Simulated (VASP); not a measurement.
Set up this calculation in VASP 6.6.1, as the native input.

```yaml
Task: relaxation of cell and atoms
Functional: PBE
Potentials_or_basis: VASP PAW PBE potentials, release 64 (Nb_sv, Si, O)
Cutoff: 600 eV
k_mesh: 4 × 4 × 2
Occupations: gaussian, width 0.15 eV
Spin: no spin polarisation
Dipole_correction: no
Further_INCAR_settings: ALGO = Normal; EDIFF = 1e-07; IBRION = 2; EDIFFG = -0.08; NSW = 36; ISIF = 3
```

The structure of Nb2SiO3 lies in POSCAR:

```
Nb2SiO3
1.0
    3.9722049000      0.0000000000      0.0000000000
   -1.9861024500      3.4400303500      0.0000000000
    0.0000000000      0.0000000000      5.7444583600
Nb Si O
2 1 3
Direct
    0.3333333300      0.6666666700      0.0000000000
    0.6666666700      0.3333333300      0.0000000000
    0.0000000000      0.0000000000      0.5000000000
    0.5000000000      0.0000000000      0.5000000000
    0.0000000000      0.5000000000      0.5000000000
    0.5000000000      0.5000000000      0.5000000000
```

The cell was generated, and may not be a known phase.

The input as run:

INCAR

```
SYSTEM = Nb2SiO3
  PREC = Accurate
  ENCUT = 600
  EDIFF = 1E-7
  ISMEAR = 0
  SIGMA = 0.15
  LREAL = .False.
  LASPH = .True.
  NELM = 120
  ALGO = Normal
  ISIF = 3
  LWAVE = .False.
  LCHARG = .False.
  GGA = PE
  IBRION = 2
  NSW = 36
  EDIFFG = -0.08
  GGA_COMPAT = .False.
  NELMIN = 4
```

KPOINTS

```
Automatic mesh
0
Gamma
  4 4 2
  0 0 0
```

Potentials or basis: VASP PAW PBE potentials, release 64 (Nb_sv, Si, O).

Launch:

```sh
$ cat potpaw_PBE.64/Nb_sv/POTCAR potpaw_PBE.64/Si/POTCAR potpaw_PBE.64/O/POTCAR > POTCAR
$ mpirun -np 1 vasp_std > vasp.out
```

It gave:

```yaml
Relaxed_volume: 11.91 Å³/atom
Relaxed_cell: a = 5.055 Å, b = 5.055 Å, c = 3.229 Å, α = 90.00°, β = 90.00°, γ = 120.00°
Space_group_after_relaxing_to_0.1_Å: P6/mmm (No. 191)
Pressure_after_relaxing: 0.0 GPa
Band_gap_on_the_k_mesh: 0.50 eV (least direct gap 0.52 eV)
```

Caveat: the k points lie up to 0.97 Å⁻¹ apart in the final cell, too coarse for converged energies, forces and pressures; semilocal functionals underestimate gaps, and a narrow one can read as zero; a cell axis changed by over 15 % at a fixed basis, so the end point is rough.

Run time: 7.4 min on 1 thread of Intel Xeon 8481C, on a shared host, peak memory 0.24 GiB.
